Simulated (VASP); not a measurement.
# W (Im-3m) in VASP: relaxation of cell and atoms with PBEsol

Aim: the relaxation of cell and atoms of W with PBEsol.

Program: VASP 6.6.1. These are calculated values, not measurements. Logs are shortened: lines on timing, memory, paths and dates and some standing lists are left out, and cuts for length are marked.

## 1. The cell of the first run

The structure is cubic, space group Im-3m (No. 229). Conventional cell: a = 3.153 Å, b = 3.153 Å, c = 3.153 Å, α = 90.00°, β = 90.00°, γ = 90.00°. Within 3.6 Å of W (site symmetry m-3m) lie 14 W at 2.73 to 3.15 Å.

## 2. Relaxation of cell and atoms, PBEsol

File INCAR:

```
PREC = Accurate ; ENCUT = 500
EDIFF = 1E-7 ; ISMEAR = 1
SIGMA = 0.1 ; LREAL = F
LASPH = T ; NELM = 120
ALGO = Normal ; ISIF = 3
LWAVE = F ; LCHARG = F
GGA = PS ; IBRION = 2
NSW = 80 ; EDIFFG = -0.02
GGA_COMPAT = F ; NELMIN = 4
```

File KPOINTS:

```
Automatic mesh
0
Gamma
  19 19 19
```

File POSCAR:

```
W
1.0
   -1.5766827169      1.5766827169      1.5766827169
    1.5766827169     -1.5766827169      1.5766827169
    1.5766827169      1.5766827169     -1.5766827169
W
1
Direct
    0.0000000000      0.0000000000      0.0000000000
```

Potentials or basis: VASP PAW PBE potentials, release 64 (W_sv).

The run is started by

```sh
> cat potpaw_PBE.64/W_sv/POTCAR > POTCAR
> mpirun -np 1 vasp_std > vasp.out
```

OUTCAR:

```text
PREC = Accurate
   ENCUT = 500
   EDIFF = 1E-7
   ISMEAR = 1
   LREAL = F
   LASPH = T
   NELM = 120
   ISIF = 3
   GGA = PS
   IBRION = 2
   NSW = 80
   EDIFFG = -0.02
   NELMIN = 4

 ion  position               nearest neighbor table
   1  0.000  0.000  0.000-

  LATTYP: Found a body centered cubic cell.
 ALAT       =     3.1533654338

  Lattice vectors:

 A1 = (  -1.5766827169,   1.5766827169,   1.5766827169)
 A2 = (   1.5766827169,  -1.5766827169,   1.5766827169)
 A3 = (   1.5766827169,   1.5766827169,  -1.5766827169)

Analysis of symmetry for initial positions (statically):
=====================================================================
 Subroutine PRICEL returns:
 Original cell was already a primitive cell.

 Routine SETGRP: Setting up the symmetry group for a
 body centered cubic supercell.

 Subroutine GETGRP returns: Found 48 space group operations
 (whereof 48 operations were pure point group operations)
 out of a pool of 48 trial point group operations.

The static configuration has the point symmetry O_h .

Analysis of symmetry for dynamics (positions and initial velocities):
=====================================================================
 Subroutine PRICEL returns:
 Original cell was already a primitive cell.

 Routine SETGRP: Setting up the symmetry group for a
 body centered cubic supercell.

 Subroutine GETGRP returns: Found 48 space group operations
 (whereof 48 operations were pure point group operations)
 out of a pool of 48 trial point group operations.

The dynamic configuration has the point symmetry O_h .

 Subroutine INISYM returns: Found 48 space group operations
 (whereof 48 operations are pure point group operations),
 and found     1 'primitive' translations

----------------------------------------------------------------------------------------

                                     Primitive cell

  volume of cell :      15.6781

  direct lattice vectors                    reciprocal lattice vectors
    -1.576682717  1.576682717  1.576682717     0.000000000  0.317121507  0.317121507
     1.576682717 -1.576682717  1.576682717     0.317121507  0.000000000  0.317121507
     1.576682717  1.576682717 -1.576682717     0.317121507  0.317121507  0.000000000

  length of vectors
     2.730894573  2.730894573  2.730894573     0.448477537  0.448477537  0.448477537

  position of ions in fractional coordinates (direct lattice)
     0.000000000  0.000000000  0.000000000

  ion indices of the primitive-cell ions
   primitive index   ion index
                 1           1

----------------------------------------------------------------------------------------

 KPOINTS: Automatic mesh

Automatic generation of k-mesh.
 Grid dimensions read from file:
 generate k-points for:   19   19   19

 Generating k-lattice:

  Cartesian coordinates                     Fractional coordinates (reciprocal lattice)
     0.000000000  0.016690606  0.016690606     0.052631579  0.000000000  0.000000000
     0.016690606  0.000000000  0.016690606     0.000000000  0.052631579  0.000000000
     0.016690606  0.016690606  0.000000000     0.000000000  0.000000000  0.052631579

  Length of vectors
     0.023604081  0.023604081  0.023604081

  Shift w.r.t. Gamma in fractional coordinates (k-lattice)
     0.000000000  0.000000000  0.000000000

 Subroutine IBZKPT returns following result:
 ===========================================

 Found    220 irreducible k-points:

 Following reciprocal coordinates:
            Coordinates               Weight
  0.000000  0.000000  0.000000      1.000000
  0.052632  0.000000  0.000000     12.000000
  0.105263  0.000000  0.000000     12.000000
  0.157895  0.000000  0.000000     12.000000
  0.210526  0.000000  0.000000     12.000000
  0.263158  0.000000  0.000000     12.000000
[... 16 lines left out ...]
  0.263158  0.105263  0.000000     48.000000
  0.315789  0.105263 -0.000000     48.000000
 [... further k-points ...]
   k-points           NKPTS =    220   k-points in BZ     NKDIM =    220   number of bands    NBANDS=     11
   number of dos      NEDOS =    301   number of ions     NIONS =      1
   total plane-waves  NPLWV =   8000
   dimension x,y,z NGX =    20 NGY =   20 NGZ =   20
   dimension x,y,z NGXF=    40 NGYF=   40 NGZF=   40
   ions per type =               1
   NGX,Y,Z   is equivalent  to a cutoff of  12.18, 12.18, 12.18 a.u.
   NGXF,Y,Z  is equivalent  to a cutoff of  24.35, 24.35, 24.35 a.u.
 SYSTEM =  unknown system
   PREC   = accura    normal or accurate (medium, high low for compatibility)
   ISTART =      0    job   : 0-new  1-cont  2-samecut
   ICHARG =      2    charge: 1-file 2-atom 10-const
   ISPIN  =      1    spin polarized calculation?
   LNONCOLLINEAR =      F non collinear calculations
   LSORBIT =      F    spin-orbit coupling
   LASPH  =      T    aspherical Exc in radial PAW
   ENCUT  =  500.0 eV  36.75 Ry    6.06 a.u.   4.98  4.98  4.98*2*pi/ulx,y,z
   NELM   =    120;   NELMIN=  4; NELMDL= -5     # of ELM steps
   EDIFF  = 0.1E-06   stopping-criterion for ELM
   LREAL  =      F    real-space projection
   EDIFFG = -.2E-01   stopping-criterion for IOM
   NSW    =     80    number of steps for IOM
   IBRION =      2    ionic relax: 0-MD 1-quasi-New 2-CG
   NFREE  =      1    steps in history (QN), initial steepest desc. (CG)
   ISIF   =      3    stress and relaxation
   ISYM   =      2    0-nonsym 1-usesym 2-fastsym
   POTIM  = 0.5000    time-step for ionic-motion
   TEBEG  =    0.0;   TEEND  =   0.0 temperature during run
   PSTRESS=    0.0 pullay stress
   NELECT =      14.0000    total number of electrons
   NUPDOWN=      -1.0000    fix difference up-down
   EMIN   =  10.00;   EMAX   =-10.00  energy-range for DOS
   EFERMI =   0.00;   METHOD = LEGACY
   ISMEAR =     1;   SIGMA  =   0.10  broadening in eV -4-tet -1-fermi 0-gaus
   EFERMI_NEDOS =   21; number of points for ismear=-14 and -15
   IALGO  =     38    algorithm
   IMIX   =      4    mixing-type and parameters
     AMIX     =   0.40;   BMIX     =  1.00
     AMIX_MAG =   1.60;   BMIX_MAG =  1.00
  volume/ion in A,a.u.               =      15.68       105.80
  Fermi-wavevector in a.u.,A,eV,Ry     =   1.576473  2.979102 33.814112  2.485267
  Thomas-Fermi vector in A             =   2.677301
   LORBIT       =      0    0 simple, 1 ext, 2 COOP (PROOUT), +10 PAW based schemes
   GGA     = PS    functional components
   LHFCALC =     F    Hartree Fock is set to
   AEXX    =    0.0000 exact exchange contribution
   IVDW    =     0    specifies the selected vdW correction
   LEPSILON=     F    determine dielectric tensor
   LRPA    =     F    only Hartree local field effects (RPA)
 conjugate gradient relaxation of ions
 non-spin polarized calculation
 Methfessel and Paxton  Order N= 1 SIGMA  =   0.10
  energy-cutoff  :      500.00
  volume of cell :       15.68
 maximum number of plane-waves:       414
   NGX =  9   NGY =  9   NGZ =  9

--------------------------------------- Ionic step        1  -------------------------------------------

 number of electron      14.0000005 magnetization

 Free energy of the ion-electron system (eV)
  ---------------------------------------------------
  ext. energy  EPLUGINS =         0.00000000
  ---------------------------------------------------
  free energy    TOTEN  =       -13.80697151 eV

  energy without entropy =      -13.80718566  energy(sigma->0) =      -13.80704289

------------------------ aborting loop because EDIFF is reached ----------------------------------------

  FORCE on cell =-STRESS in cart. coord.  units (eV):
  Direction    XX          YY          ZZ          XY          YZ          ZX
  --------------------------------------------------------------------------------------
  -------------------------------------------------------------------------------------
  Total        0.0599012      0.0599012      0.0599012      0.0000000      0.0000000      0.0000000
  in kB        6.1214316      6.1214316      6.1214316      0.0000000      0.0000000      0.0000000
  external PRESSURE =       6.1214316 kB  Pullay stress =       0.0000000 kB

 VOLUME and BASIS-vectors are now :
 -----------------------------------------------------------------------------
  energy-cutoff  :      500.00
  volume of cell :       15.68
      direct lattice vectors                 reciprocal lattice vectors
    -1.576682717  1.576682717  1.576682717     0.000000000  0.317121507  0.317121507
     1.576682717 -1.576682717  1.576682717     0.317121507  0.000000000  0.317121507
     1.576682717  1.576682717 -1.576682717     0.317121507  0.317121507  0.000000000
[... 36 lines left out ...]
 POSITION                                       TOTAL-FORCE (eV/Angst)
 -----------------------------------------------------------------------------------
      1.58124     -1.58124      1.58124         0.000000      0.000000     -0.000000
 -----------------------------------------------------------------------------------
    total drift:                                0.000000     -0.000000      0.000000

  FREE ENERGIE OF THE ION-ELECTRON SYSTEM (eV)
  ---------------------------------------------------
  free  energy   TOTEN  =       -13.8062849462 eV

  energy  without entropy=      -13.8064421199  energy(sigma->0) =      -13.80633734

--------------------------------------- Ionic step        3  -------------------------------------------

 number of electron      14.0000005 magnetization

 Free energy of the ion-electron system (eV)
  ---------------------------------------------------
  ext. energy  EPLUGINS =         0.00000000
  ---------------------------------------------------
  free energy    TOTEN  =       -13.80702617 eV

  energy without entropy =      -13.80723225  energy(sigma->0) =      -13.80709486

 E-fermi :  11.3675     XC(G=0): -13.8120

 val. band max:       11.3523443495   @ k =  -0.3158   0.3684   0.2632
 cond. band min:      11.3763558217   @ k =  -0.3158   0.3158   0.2105
 fundamental gap:      0.0240114722
 Fermi energy:        11.3675234791

 k-point     1 :       0.0000    0.0000    0.0000
  band No.  band energies     occupation
      1     -62.7188      2.00000
      2     -26.2634      2.00000
      3     -26.2634      2.00000
      4     -26.2634      2.00000
      5       1.7032      2.00000
      6      10.1617      2.00000
      7      10.1617      2.00000
      8      10.1617      2.00000
      9      13.6682      0.00000
     10      13.6682      0.00000
     11      25.9693      0.00000

 k-point     2 :       0.0526    0.0000    0.0000
  band No.  band energies     occupation
      1     -62.7151      2.00000
      2     -26.3027      2.00000
      3     -26.2756      2.00000
      4     -26.2636      2.00000
      5       1.8398      2.00000
      6      10.0779      2.00000
      7      10.1435      2.00000
      8      10.2932      2.00000
      9      13.5315      0.00000
     10      13.6688      0.00000
     11      26.0878      0.00000
[... 295 lines left out ...]
 k-point    24 :       0.3158    0.1053   -0.0000
  band No.  band energies     occupation
      1     -62.5964      2.00000
      2     -27.3787      2.00000
      3     -26.6607      2.00000
      4     -26.3231      2.00000
      5       5.4488      2.00000
      6       8.1634      2.00000
      7       9.8618      2.00000
      8      13.2934     -0.00000
      9      14.4870      0.00000
     10      16.3356      0.00000
     11      24.0027      0.00000

 [... further k-points ...]
[... 5 lines left out ...]
  --------------------------------------------------------------------------------------
  -------------------------------------------------------------------------------------
  Total        0.0003461      0.0003461      0.0003461      0.0000000     -0.0000000      0.0000000
  in kB        0.0352998      0.0352998      0.0352998      0.0000000     -0.0000000      0.0000000
  external PRESSURE =       0.0352998 kB  Pullay stress =       0.0000000 kB

 VOLUME and BASIS-vectors are now :
 -----------------------------------------------------------------------------
  energy-cutoff  :      500.00
  volume of cell :       15.71
      direct lattice vectors                 reciprocal lattice vectors
    -1.577648870  1.577648870  1.577648870     0.000000000  0.316927302  0.316927302
     1.577648870 -1.577648870  1.577648870     0.316927302  0.000000000  0.316927302
     1.577648870  1.577648870 -1.577648870     0.316927302  0.316927302  0.000000000

 POSITION                                       TOTAL-FORCE (eV/Angst)
 -----------------------------------------------------------------------------------
     -0.00000      0.00000      0.00000         0.000000      0.000000     -0.000000
 -----------------------------------------------------------------------------------
    total drift:                                0.000000     -0.000000      0.000000

  FREE ENERGIE OF THE ION-ELECTRON SYSTEM (eV)
  ---------------------------------------------------
  free  energy   TOTEN  =       -13.8070261733 eV

  energy  without entropy=      -13.8072322483  energy(sigma->0) =      -13.80709486

 reached required accuracy - stopping structural energy minimisation
```

It took 76 s on 1 thread of Intel Xeon 8481C, shared host; peak memory 0.16 GiB.

What came out:

```
Free energy                           : -13.8070 eV
Relaxed volume                        : 15.71 Å³/atom
Relaxed cell                          : a = 2.733 Å, b = 2.733 Å, c = 2.733 Å, α = 109.47°, β = 109.47°, γ = 109.47°
Space group after relaxing (to 0.1 Å) : Im-3m (No. 229)
Energy gained by relaxing             : 0.1 meV/atom
Ionic steps                           : 3
Pressure after relaxing               : 0.0 GPa
Band gap on the k mesh                : zero (bands 7 and 8 overlap by 6.15 eV)
```

Final structure:
```
W
1.0
    -1.57765    1.57765    1.57765
     1.57765   -1.57765    1.57765
     1.57765    1.57765   -1.57765
W
1
Direct
  0.00000 0.00000 0.00000
```

Caveat: the PAW data sets were made with another functional, which shifts forces and pressure a little; spin-orbit coupling is left out, which moves the levels of the heavy elements.

The gap in the log of VASP goes by the Fermi energy; the results here count the filled bands.